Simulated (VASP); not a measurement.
Set up this calculation in VASP 6.6.1, as the native input.

```yaml
Task: single point
Functional: r2SCAN
Potentials_or_basis: VASP PAW PBE potentials, release 64 (Y_sv, Ag, Bi_d)
Cutoff: 520 eV
k_mesh: 8 × 8 × 8
Occupations: fermi-dirac, width 0.0216 eV
Spin: no spin polarisation
Dipole_correction: no
Further_INCAR_settings: ALGO = Normal; EDIFF = 1e-06; NBANDS = 40
```

Crystal: YAg2Bi2.

```
Y Ag Bi
1.0
     0.00000    4.59224    0.00000
     4.59224    0.00000    0.00000
     2.29612    2.29612   -5.79045
Y Ag Bi
1 2 2
Cartesian
  0.0000 0.0000 0.0000
  2.2961 4.5922 -2.8952
  4.5922 2.2961 -2.8952
  2.2961 2.2961 -1.4129
  4.5922 4.5922 -4.3776
```

These files were run (other wordings do the same):

POSCAR

```
YAg2Bi2
1.0
    0.0000000000      4.5922430000      0.0000000000
    4.5922430000      0.0000000000      0.0000000000
    2.2961210000      2.2961210000     -5.7904550000
Y Ag Bi
1 2 2
Direct
    0.0000000000      0.0000000000      0.0000000000
    0.7500000000      0.2500000000      0.5000000000
    0.2500000000      0.7500000000      0.5000000000
    0.3780000000      0.3780000000      0.2440000000
    0.6220000000      0.6220000000      0.7560000000
```

INCAR.step1

```
SYSTEM = YAg2Bi2
ALGO     = Normal         ! electronic algorithm
EDIFF    = 1E-4           ! SCF threshold, eV
ENCUT    = 520            ! plane-wave cutoff, eV
GGA      = PE             ! functional
ISMEAR   = -1             ! smearing method
LASPH    = .True.         ! aspherical terms in the spheres
LCHARG   = .False.        ! write CHGCAR
LREAL    = .False.        ! projectors in reciprocal space
LWAVE    = .True.         ! write WAVECAR
NBANDS   = 40             ! bands
NELM     = 60             ! most SCF steps
PREC     = Accurate       ! precision mode
SIGMA    = 0.0216         ! smearing width, eV
```

INCAR.step2

```
SYSTEM = YAg2Bi2
ALGO     = Normal         ! electronic algorithm
EDIFF    = 1E-6           ! SCF threshold, eV
ENCUT    = 520            ! plane-wave cutoff, eV
ISIF     = 2              ! what is computed and relaxed
ISMEAR   = -1             ! smearing method
ISTART   = 1            
LASPH    = .True.         ! aspherical terms in the spheres
LCHARG   = .False.        ! write CHGCAR
LMIXTAU  = .True.       
LREAL    = .False.        ! projectors in reciprocal space
LWAVE    = .False.        ! write WAVECAR
METAGGA  = R2SCAN         ! meta-GGA
NBANDS   = 40             ! bands
NELM     = 60             ! most SCF steps
PREC     = Accurate       ! precision mode
SIGMA    = 0.0216         ! smearing width, eV
```

KPOINTS

```
k-points
0
Gamma
  8 8 8
  0 0 0
```

Potentials or basis: VASP PAW PBE potentials, release 64 (Y_sv, Ag, Bi_d).

Run with:

```sh
$ cat potpaw_PBE.64/Y_sv/POTCAR potpaw_PBE.64/Ag/POTCAR potpaw_PBE.64/Bi_d/POTCAR > POTCAR
$ cp INCAR.step1 INCAR
$ mpirun -np 1 vasp_std > vasp.out
$ cp INCAR.step2 INCAR
$ mpirun -np 1 vasp_std > vasp.out
```

It gave:

```
Pressure               : 8.8 GPa
Band gap on the k mesh : zero (an odd number of electrons rules out a gap without spin polarisation)
```

Caveat: the stress differs along the axes, from 5 to 16 GPa; the PAW data sets were made with another functional, which shifts forces and pressure a little; spin-orbit coupling is left out, which moves the levels of the heavy elements.

It took 18 min on 1 thread of Intel Xeon 8481C (shared host), peak memory 0.47 GiB.
